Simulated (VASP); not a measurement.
# Ga4AsP3 in VASP: a series of runs

The runs below take Ga4AsP3 through single point, relaxation of cell and atoms, with PBE.

Program: VASP 6.6.1. These are calculated values, not measurements. Logs are shortened: lines on timing, memory, paths and dates and some standing lists are left out, and cuts for length are marked.

**1. The cell of the first run**

The typed cell holds 8 atoms: a = 3.953 Å, b = 3.953 Å, c = 11.036 Å, α = 90.00°, β = 90.00°, γ = 90.00°.

**2. Single point, PBE**

Contents of INCAR:

```
PREC = Accurate
ENCUT = 520
EDIFF = 1E-6
ISMEAR = 0
SIGMA = 0.1
LREAL = F
LASPH = T
NELM = 100
ALGO = Normal
ISIF = 2
LWAVE = F
LCHARG = T
GGA = PE
LELF = T
LVHAR = T
NBANDS = 46
```

Contents of KPOINTS:

```
Automatic mesh
0
Gamma
  4 4 2
```

Contents of POSCAR:

```
Ga4AsP3
1.0
    3.9534614998      0.0001548997     -0.0000345797
    0.0001499603      3.9534594881     -0.0003538160
   -0.0006113841      0.0001404995     11.0357614797
Ga P As
4 3 1
Direct
    0.4999905017     -0.0001147941      0.6320197141
    0.0000453851      0.5001360120      0.8774377822
    0.5000115386     -0.0000833809      0.1225716981
   -0.0000286292      0.5000381878      0.3679701494
    0.0000094571      0.0001064134     -0.0000006434
    0.4999763459      0.4999453005      0.2453138045
    0.5000150657      0.4999254766      0.7546889210
   -0.0000196649      0.0000467847      0.4999985741
```

Potentials or basis: VASP PAW PBE potentials, release 64 (Ga_d, P, As).

Started as:

```console
$ cat potpaw_PBE.64/Ga_d/POTCAR potpaw_PBE.64/P/POTCAR potpaw_PBE.64/As/POTCAR > POTCAR
$ mpirun -np 1 vasp_std > vasp.out
```

OUTCAR:

```text
PREC = Accurate
   ENCUT = 520
   EDIFF = 1E-6
   ISMEAR = 0
   LREAL = F
   LASPH = T
   NELM = 100
   ISIF = 2
   GGA = PE

 ion  position               nearest neighbor table
   1  0.500  1.000  0.632-   7 2.40   7 2.40   8 2.46   8 2.46
   2  0.000  0.500  0.877-   5 2.39   5 2.40   7 2.40   7 2.40
   3  0.500  1.000  0.123-   5 2.40   5 2.40   6 2.40   6 2.40
   4  1.000  0.500  0.368-   6 2.40   6 2.40   8 2.46   8 2.46
   5  0.000  0.000  1.000-   2 2.39   3 2.40   3 2.40   2 2.40
   6  0.500  0.500  0.245-   4 2.40   4 2.40   3 2.40   3 2.40
   7  0.500  0.500  0.755-   1 2.40   1 2.40   2 2.40   2 2.40
   8  1.000  0.000  0.500-   1 2.46   4 2.46   1 2.46   4 2.46

  LATTYP: Found a base centered monoclinic cell.
 ALAT       =     5.5912530309
 B/A-ratio  =     0.9999228900
 C/A-ratio  =     2.8097901463
 COS(beta)  =    -0.7117269398

  Lattice vectors:

 A1 = (  -3.9534614998,  -0.0001548997,   0.0000345797)
 A2 = (  -0.0001499603,  -3.9534594881,   0.0003538160)
 A3 = (   7.9066115361,   7.9073692751,  11.0349846883)

Analysis of symmetry for initial positions (statically):
=====================================================================
 Subroutine PRICEL returns:
 Original cell was already a primitive cell.

 Routine SETGRP: Setting up the symmetry group for a
 base centered monoclinic supercell.

 Subroutine GETGRP returns: Found  1 space group operations
 (whereof  1 operations were pure point group operations)
 out of a pool of  4 trial point group operations.

The static configuration has the point symmetry C_1 .

Analysis of symmetry for dynamics (positions and initial velocities):
=====================================================================
 Subroutine PRICEL returns:
 Original cell was already a primitive cell.

 Routine SETGRP: Setting up the symmetry group for a
 base centered monoclinic supercell.

 Subroutine GETGRP returns: Found  1 space group operations
 (whereof  1 operations were pure point group operations)
 out of a pool of  4 trial point group operations.

The dynamic configuration has the point symmetry C_1 .

 Subroutine INISYM returns: Found  1 space group operations
 (whereof  1 operations are pure point group operations),
 and found     1 'primitive' translations

----------------------------------------------------------------------------------------

                                     Primitive cell

  volume of cell :     172.4873

  direct lattice vectors                    reciprocal lattice vectors
     3.953461500  0.000154900 -0.000034580     0.252942896 -0.000009593  0.000014013
     0.000149960  3.953459488 -0.000353816    -0.000009911  0.252943025 -0.000003221
    -0.000611384  0.000140499 11.035761480     0.000000792  0.000008110  0.090614499

  length of vectors
     3.953461503  3.953459507 11.035761498     0.252942897  0.252943025  0.090614500

  position of ions in fractional coordinates (direct lattice)
     0.499990502  0.999885206  0.632019714
     0.000045385  0.500136012  0.877437782
     0.500011539  0.999916619  0.122571698
     0.999971371  0.500038188  0.367970149
     0.000009457  0.000106413  0.999999357
     0.499976346  0.499945301  0.245313805
     0.500015066  0.499925477  0.754688921
     0.999980335  0.000046785  0.499998574

  ion indices of the primitive-cell ions
   primitive index   ion index
                 1           1
                 2           2
                 3           3
                 4           4
                 5           5
                 6           6
                 7           7
                 8           8

----------------------------------------------------------------------------------------

 KPOINTS: Automatic mesh

Automatic generation of k-mesh.
 Grid dimensions read from file:
 generate k-points for:    4    4    2

 Generating k-lattice:

  Cartesian coordinates                     Fractional coordinates (reciprocal lattice)
     0.063235724 -0.000002398  0.000003503     0.250000000 -0.000000000  0.000000000
    -0.000002478  0.063235756 -0.000000805     0.000000000  0.250000000  0.000000000
     0.000000396  0.000004055  0.045307250     0.000000000  0.000000000  0.500000000

  Length of vectors
     0.063235724  0.063235756  0.045307250

  Shift w.r.t. Gamma in fractional coordinates (k-lattice)
     0.000000000  0.000000000  0.000000000

 Subroutine IBZKPT returns following result:
 ===========================================

 Found     20 irreducible k-points:

 Following reciprocal coordinates:
            Coordinates               Weight
  0.000000  0.000000  0.000000      1.000000
  0.250000  0.000000  0.000000      2.000000
 -0.000000 -0.250000  0.000000      2.000000
  0.500000  0.000000  0.000000      1.000000
  0.000000  0.500000 -0.000000      1.000000
  0.250000  0.250000 -0.000000      2.000000
[... 12 lines left out ...]
 -0.250000  0.250000  0.500000      2.000000
  0.500000  0.500000  0.500000      1.000000
   k-points           NKPTS =     20   k-points in BZ     NKDIM =     20   number of bands    NBANDS=     46
   number of dos      NEDOS =    301   number of ions     NIONS =      8
   total plane-waves  NPLWV =  75600
   dimension x,y,z NGX =    30 NGY =   30 NGZ =   84
   dimension x,y,z NGXF=    60 NGYF=   60 NGZF=  168
   ions per type =               4   3   1
   NGX,Y,Z   is equivalent  to a cutoff of  12.62, 12.62, 12.65 a.u.
   NGXF,Y,Z  is equivalent  to a cutoff of  25.23, 25.23, 25.31 a.u.
 SYSTEM =  unknown system
   PREC   = accura    normal or accurate (medium, high low for compatibility)
   ISTART =      0    job   : 0-new  1-cont  2-samecut
   ICHARG =      2    charge: 1-file 2-atom 10-const
   ISPIN  =      1    spin polarized calculation?
   LNONCOLLINEAR =      F non collinear calculations
   LSORBIT =      F    spin-orbit coupling
   LASPH  =      T    aspherical Exc in radial PAW
   ENCUT  =  520.0 eV  38.22 Ry    6.18 a.u.   7.35  7.35 20.52*2*pi/ulx,y,z
   NELM   =    100;   NELMIN=  2; NELMDL= -5     # of ELM steps
   EDIFF  = 0.1E-05   stopping-criterion for ELM
   LREAL  =      F    real-space projection
   EDIFFG = 0.1E-04   stopping-criterion for IOM
   NSW    =      0    number of steps for IOM
   IBRION =     -1    ionic relax: 0-MD 1-quasi-New 2-CG
   NFREE  =      0    steps in history (QN), initial steepest desc. (CG)
   ISIF   =      2    stress and relaxation
   ISYM   =      2    0-nonsym 1-usesym 2-fastsym
   POTIM  = 0.5000    time-step for ionic-motion
   TEBEG  =    0.0;   TEEND  =   0.0 temperature during run
   PSTRESS=    0.0 pullay stress
   NELECT =      72.0000    total number of electrons
   NUPDOWN=      -1.0000    fix difference up-down
   EMIN   =  10.00;   EMAX   =-10.00  energy-range for DOS
   EFERMI =   0.00;   METHOD = LEGACY
   ISMEAR =     0;   SIGMA  =   0.10  broadening in eV -4-tet -1-fermi 0-gaus
   EFERMI_NEDOS =   21; number of points for ismear=-14 and -15
   IALGO  =     38    algorithm
   IMIX   =      4    mixing-type and parameters
     AMIX     =   0.40;   BMIX     =  1.00
     AMIX_MAG =   1.60;   BMIX_MAG =  1.00
  volume/ion in A,a.u.               =      21.56       145.50
  Fermi-wavevector in a.u.,A,eV,Ry     =   1.223489  2.312058 20.366895  1.496925
  Thomas-Fermi vector in A             =   2.358598
   LORBIT       =      0    0 simple, 1 ext, 2 COOP (PROOUT), +10 PAW based schemes
   GGA     = PE    functional components
   LHFCALC =     F    Hartree Fock is set to
   AEXX    =    0.0000 exact exchange contribution
   IVDW    =     0    specifies the selected vdW correction
   LEPSILON=     F    determine dielectric tensor
   LRPA    =     F    only Hartree local field effects (RPA)
 non-spin polarized calculation
 Gauss-broadening in eV      SIGMA  =   0.10
  energy-cutoff  :      520.00
  volume of cell :      172.49
 maximum number of plane-waves:      4698
 NGX is ok and might be reduce to    30

 number of electron      71.9999966 magnetization

 Free energy of the ion-electron system (eV)
  ---------------------------------------------------
  ext. energy  EPLUGINS =         0.00000000
  ---------------------------------------------------
  free energy    TOTEN  =       -35.40300795 eV

  energy without entropy =      -35.40300795  energy(sigma->0) =      -35.40300795

 E-fermi :   4.5924     XC(G=0):  -9.6047

 val. band max:        4.1660265923   @ k =   0.0000   0.0000   0.0000
 cond. band min:       5.3156789927   @ k =   0.0000   0.0000   0.0000
 fundamental gap:      1.1496524004
 Fermi energy:         4.5924341526

 k-point     1 :       0.0000    0.0000    0.0000
  band No.  band energies     occupation
      1     -10.5565      2.00000
      2     -10.5100      2.00000
      3     -10.4979      2.00000
      4     -10.4661      2.00000
      5     -10.4661      2.00000
      6     -10.4432      2.00000
[... 38 lines left out ...]
     45       7.9835      0.00000
     46       8.0401      0.00000

 k-point     2 :       0.2500    0.0000    0.0000
  band No.  band energies     occupation
      1     -10.5450      2.00000
      2     -10.5139      2.00000
      3     -10.5065      2.00000
      4     -10.4831      2.00000
      5     -10.4602      2.00000
      6     -10.4452      2.00000
[... 38 lines left out ...]
     45       8.7249      0.00000
     46       9.5338      0.00000

 k-point     3 :      -0.0000   -0.2500    0.0000
  band No.  band energies     occupation
      1     -10.5450      2.00000
      2     -10.5139      2.00000
      3     -10.5066      2.00000
      4     -10.4831      2.00000
      5     -10.4602      2.00000
      6     -10.4452      2.00000
[... 38 lines left out ...]
     45       8.7249      0.00000
     46       9.5349      0.00000

 k-point     4 :       0.5000    0.0000    0.0000
  band No.  band energies     occupation
      1     -10.5368      2.00000
      2     -10.5282      2.00000
      3     -10.5131      2.00000
      4     -10.5055      2.00000
      5     -10.4503      2.00000
      6     -10.4490      2.00000
[... 724 lines left out ...]
     45      10.3766      0.00000
     46      10.4067      0.00000

 k-point    19 :      -0.2500    0.2500    0.5000
  band No.  band energies     occupation
      1     -10.5440      2.00000
      2     -10.5251      2.00000
      3     -10.5189      2.00000
      4     -10.5028      2.00000
      5     -10.4459      2.00000
      6     -10.4414      2.00000
[... 38 lines left out ...]
     45       9.4810      0.00000
     46       9.5653      0.00000

 k-point    20 :       0.5000    0.5000    0.5000
  band No.  band energies     occupation
      1     -10.5656      2.00000
      2     -10.5515      2.00000
      3     -10.5440      2.00000
      4     -10.5360      2.00000
      5     -10.4271      2.00000
      6     -10.4140      2.00000
[... 38 lines left out ...]
     45      12.3509      0.00000
     46      12.4795      0.00000

------------------------ aborting loop because EDIFF is reached ----------------------------------------

  FORCE on cell =-STRESS in cart. coord.  units (eV):
  Direction    XX          YY          ZZ          XY          YZ          ZX
  --------------------------------------------------------------------------------------
  -------------------------------------------------------------------------------------
  Total        0.0568244      0.0564833      0.0635436     -0.0029939      0.0048908      0.0043889
  in kB        0.5278230      0.5246547      0.5902357     -0.0278090      0.0454286      0.0407666
  external PRESSURE =       0.5475711 kB  Pullay stress =       0.0000000 kB

 VOLUME and BASIS-vectors are now :
 -----------------------------------------------------------------------------
  energy-cutoff  :      520.00
  volume of cell :      172.49
      direct lattice vectors                 reciprocal lattice vectors
     3.953461500  0.000154900 -0.000034580     0.252942896 -0.000009593  0.000014013
     0.000149960  3.953459488 -0.000353816    -0.000009911  0.252943025 -0.000003221
    -0.000611384  0.000140499 11.035761480     0.000000792  0.000008110  0.090614499

 POSITION                                       TOTAL-FORCE (eV/Angst)
 -----------------------------------------------------------------------------------
      1.97646      3.95317      6.97445         0.000207      0.000702      0.016341
     -0.00028      1.97739      9.68302        -0.000576     -0.001633     -0.000155
      1.97685      3.95322      1.35230         0.000138      0.000794     -0.001085
      3.95320      1.97709      4.06062         0.000489     -0.000187     -0.014934
     -0.00057      0.00056     11.03575        -0.000214     -0.000105      0.000696
      1.97656      1.97663      2.70703        -0.000188      0.000217     -0.001905
      1.97640      1.97662      8.32837         0.000286      0.000622      0.001463
      3.95308      0.00041      5.51783        -0.000141     -0.000410     -0.000421
 -----------------------------------------------------------------------------------
    total drift:                                0.000025      0.000011      0.000083

  FREE ENERGIE OF THE ION-ELECTRON SYSTEM (eV)
  ---------------------------------------------------
  free  energy   TOTEN  =       -35.4030079537 eV

  energy  without entropy=      -35.4030079536  energy(sigma->0) =      -35.40300795
```

Wall time 3.9 min (1 thread of Intel Xeon 6975P-C (Granite Rapids), shared host); peak memory 0.34 GiB.

Results:

```
Free energy            : -35.4030 eV
Pressure               : 0.1 GPa
Largest force          : 0.016 eV/Å
Band gap on the k mesh : 1.15 eV
```

Forces on the atoms (eV/Å):
```
Ga   0.000  0.001  0.016
Ga  -0.001 -0.002  0.000
Ga   0.000  0.001 -0.001
Ga   0.000  0.000 -0.015
P    0.000  0.000  0.001
P    0.000  0.000 -0.002
P    0.000  0.001  0.001
As   0.000  0.000  0.000
```

Levels at points of the mesh, in eV from the valence-band top:
| k point | band 34 | band 35 | band 36 | band 37 | band 38 | band 39 |
| --- | --- | --- | --- | --- | --- | --- |
| (0.00, 0.00, 0.00) | -0.02 | -0.02 | 0.00 | 1.15 | 1.56 | 1.59 |
| (0.50, 0.00, 0.00) | -1.08 | -1.05 | -0.74 | 1.33 | 1.35 | 2.75 |
| (0.00, 0.50, 0.00) | -1.08 | -1.05 | -0.74 | 1.33 | 1.35 | 2.75 |
| (0.50, 0.50, 0.00) | -2.56 | -2.56 | -2.50 | 1.53 | 1.79 | 1.81 |
| (0.00, 0.00, 0.50) | -0.81 | -0.51 | -0.51 | 1.44 | 1.53 | 2.34 |
| (0.50, 0.00, 0.50) | -1.36 | -1.34 | -0.74 | 2.24 | 2.27 | 2.29 |
| (0.00, 0.50, 0.50) | -1.36 | -1.34 | -0.74 | 2.24 | 2.27 | 2.29 |
| (0.50, 0.50, 0.50) | -2.98 | -2.95 | -2.84 | 2.56 | 2.74 | 2.79 |

A k mesh can miss the band edges.

**3. Relaxation of cell and atoms, PBE**

This run uses another cell than the first one, of 19.77 Å³/atom.

Contents of INCAR:

```
PREC = Accurate ; ENCUT = 600
EDIFF = 1E-6 ; ISMEAR = 0
SIGMA = 0.1 ; LREAL = False
LASPH = True ; NELM = 60
ALGO = Normal ; ISIF = 3
LWAVE = False ; LCHARG = False
GGA = PE ; IBRION = 2
NSW = 90 ; EDIFFG = -0.04
```

KPOINTS is that of step 2.

Contents of POSCAR:

```
Ga4AsP3
1.0
    3.8240508600      0.0000000000      0.0000000000
    0.0000000000      3.8240508600      0.0000000000
    0.0000000000      0.0000000000     10.8160491800
Ga P As
4 3 1
Direct
    0.5000000000      0.0000000000      0.6250000000
    0.0000000000      0.5000000000      0.8750000000
    0.5000000000      0.0000000000      0.1250000000
    0.0000000000      0.5000000000      0.3750000000
    0.0000000000      0.0000000000      0.0000000000
    0.5000000000      0.5000000000      0.2500000000
    0.5000000000      0.5000000000      0.7500000000
    0.0000000000      0.0000000000      0.5000000000
```

Potentials or basis: VASP PAW PBE potentials, release 64 (Ga_d, P, As).

Started as:

```console
$ cat potpaw_PBE.64/Ga_d/POTCAR potpaw_PBE.64/P/POTCAR potpaw_PBE.64/As/POTCAR > POTCAR
$ mpirun -np 1 vasp_std > vasp.out
```

Wall time 18 min (1 thread of Intel Xeon 6975P-C (Granite Rapids), shared host); peak memory 0.35 GiB.

It converged, with:

```
Free energy                           : -35.4003 eV
Relaxed volume                        : 21.57 Å³/atom
Relaxed cell                          : a = 3.956 Å, b = 3.956 Å, c = 11.026 Å, α = 90.00°, β = 90.00°, γ = 90.00°
Space group after relaxing (to 0.1 Å) : P-4m2 (No. 115)
Energy gained by relaxing             : 50.2 meV/atom
Ionic steps                           : 12
Pressure after relaxing               : 0.0 GPa
Largest force after relaxing          : 0.035 eV/Å
Band gap on the k mesh                : 1.14 eV
```

Forces in eV/Å, atoms in the order of the input:
```
Ga   0.000  0.000  0.035
Ga   0.000  0.000  0.007
Ga   0.000  0.000 -0.007
Ga   0.000  0.000 -0.035
P    0.000  0.000  0.000
P    0.000  0.000  0.010
P    0.000  0.000 -0.010
As   0.000  0.000  0.000
```

Stress tensor (GPa, compression positive):
```
-0.02  0.00  0.00
 0.00 -0.02  0.00
 0.00  0.00  0.08
```

Step by step:
```
step  energy change (eV)  largest force (eV/Å)  pressure (GPa)  volume (Å³)
   1              0.0000                0.9429            7.83       158.17
   2             -0.2921                0.2477           -3.17       181.32
   3             -0.3720                0.3453           -0.26       173.36
   4             -0.3719                0.3526            0.10       173.04
   5             -0.3849                0.2014            0.00       172.71
   6             -0.3936                0.1677            0.13       172.30
   7             -0.3874                0.3382            0.44       171.48
   8             -0.3950                0.1592            0.23       172.06
   9             -0.4002                0.0853           -0.15       172.92
  10             -0.4007                0.0625           -0.28       173.26
  11             -0.4017                0.0422            0.13       172.29
  12             -0.4018                0.0348            0.01       172.52
```

Final structure:
```cif
data_structure
_symmetry_space_group_name_H-M 'P 1'
_symmetry_Int_Tables_number 1
_cell_length_a 3.9556
_cell_length_b 3.9556
_cell_length_c 11.0258
_cell_angle_alpha 90.000
_cell_angle_beta 90.000
_cell_angle_gamma 90.000
_cell_volume 172.52
loop_
_atom_site_label
_atom_site_type_symbol
_atom_site_fract_x
_atom_site_fract_y
_atom_site_fract_z
_atom_site_occupancy
Ga1 Ga 0.50000 0.00000 0.63190 1
Ga2 Ga 0.00000 0.50000 0.87739 1
Ga3 Ga 0.50000 0.00000 0.12261 1
Ga4 Ga 0.00000 0.50000 0.36810 1
P1 P 0.00000 0.00000 0.00000 1
P2 P 0.50000 0.50000 0.24530 1
P3 P 0.50000 0.50000 0.75470 1
As1 As 0.00000 0.00000 0.50000 1
```

Levels at points of the mesh, in eV from the valence-band top:
| k point | band 32 | band 33 | band 34 | band 35 | band 36 | band 37 | band 38 | band 39 | band 40 | band 41 |
| --- | --- | --- | --- | --- | --- | --- | --- | --- | --- | --- |
| (0.00, 0.00, 0.00) | -1.55 | -1.55 | -0.03 | -0.03 | 0.00 | 1.14 | 1.55 | 1.58 | 1.94 | 2.19 |
| (0.50, 0.00, 0.00) | -1.37 | -1.32 | -1.07 | -1.05 | -0.76 | 1.32 | 1.34 | 2.74 | 2.97 | 4.55 |
| (0.50, 0.50, 0.00) | -3.29 | -2.64 | -2.56 | -2.56 | -2.50 | 1.53 | 1.79 | 1.81 | 1.81 | 4.69 |
| (0.00, 0.00, 0.50) | -1.63 | -0.81 | -0.81 | -0.52 | -0.52 | 1.43 | 1.52 | 2.33 | 2.41 | 2.45 |
| (0.50, 0.00, 0.50) | -2.15 | -1.37 | -1.37 | -1.35 | -0.76 | 2.23 | 2.26 | 2.28 | 2.45 | 4.46 |
| (0.50, 0.50, 0.50) | -3.03 | -2.98 | -2.98 | -2.95 | -2.85 | 2.57 | 2.75 | 2.79 | 2.89 | 2.91 |

A k mesh can miss the band edges.
